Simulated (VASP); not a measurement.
CdP2C: single point with PBE

Crystal: CdP2C.

```
Cd P C
1.0
     6.60969    0.00000    0.00000
     0.00000    6.60969    0.00000
     0.00000    0.00000    5.97184
Cd P C
4 8 4
Cartesian
  -0.0459 -0.0655 -0.0036
  -0.0261 3.3214 -0.0030
  3.3443 0.0246 -0.0200
  3.3126 3.3232 -0.0476
  0.0149 1.6468 1.9226
  1.6564 0.0740 4.1085
  0.0931 4.9029 1.9385
  1.6516 3.3305 4.0814
  3.2860 1.6219 2.0114
  4.9842 -0.0544 4.1050
  3.2469 4.9952 1.9370
  5.0120 3.2269 4.0635
  1.6177 1.6502 2.9583
  1.5242 4.9710 2.9762
  4.9678 1.6883 2.9972
  5.0433 5.1856 2.9827
```

```
Program                : VASP 6.6.1
Task                   : single point
Functional             : PBE
Potentials or basis    : VASP PAW PBE potentials, release 64 (Cd, P, C)
Cutoff                 : 520 eV
k mesh                 : 2 × 2 × 2
Occupations            : fermi-dirac, width 0.112 eV
Spin                   : no spin polarisation
Dipole correction      : no
Further INCAR settings : LREAL = Auto; ALGO = Normal; EDIFF = 1e-07; NBANDS = 66
```

The pressure is 2.7 GPa, the largest force is 1.959 eV/Å and the band gap on the k mesh is zero (band 52 reaches 6.45 eV, above the bottom of band 53 at 6.18 eV).

Forces on the atoms (eV/Å):
```
Cd   0.456  0.150  0.671
Cd   0.172 -0.337  0.259
Cd  -0.239  0.060  0.551
Cd   0.154 -0.174  0.813
P   -0.455 -0.226  0.763
P   -0.342  0.137 -1.507
P   -1.750  0.696  0.541
P   -0.312  0.232 -1.549
P    0.273  0.338  0.002
P    0.185  0.532 -1.594
P    0.540 -0.035  1.018
P   -0.224  0.097 -1.449
C   -0.095  0.061  0.806
C    1.479  0.063  1.010
C    0.264 -0.322  0.372
C   -0.105 -1.271 -0.708
```

Stress tensor (GPa, compression positive):
```
 4.67  0.47  1.31
 0.47  1.75 -0.09
 1.31 -0.09  1.78
```

Levels at points of the mesh, in eV from the Fermi level:
```tsv
k point	band 49	band 50	band 51	band 52	band 53	band 54	band 55	band 56
(0.00, 0.00, 0.00)	-1.45	-0.39	0.05	0.16	0.21	0.23	0.54	0.62
(0.50, 0.00, 0.00)	-2.02	-1.81	-0.62	-0.42	0.36	0.46	0.63	0.72
(0.00, 0.50, 0.00)	-1.88	-1.74	-0.54	-0.49	0.32	0.38	0.48	0.67
(0.50, 0.50, 0.00)	-1.52	-1.36	-1.28	-1.15	0.37	0.47	0.58	0.84
(0.00, 0.00, 0.50)	-1.08	-0.96	-0.63	-0.48	-0.11	-0.01	0.30	0.33
(0.50, 0.00, 0.50)	-1.91	-1.68	-0.30	-0.02	0.21	0.27	0.36	0.41
(0.00, 0.50, 0.50)	-1.89	-1.74	-0.15	-0.07	0.09	0.19	0.53	0.66
(0.50, 0.50, 0.50)	-1.28	-1.19	-1.10	-0.89	0.62	0.77	0.88	0.90
```

Run time: 2.1 min on 1 thread of Intel(R) Xeon(R) 6975P-C (Granite Rapids), on a shared host, peak memory 0.37 GiB.

Caveat: the k points lie up to 0.53 Å⁻¹ apart; forces of over 1 eV/Å act on the atoms, so gaps and moduli don't describe the material at rest.
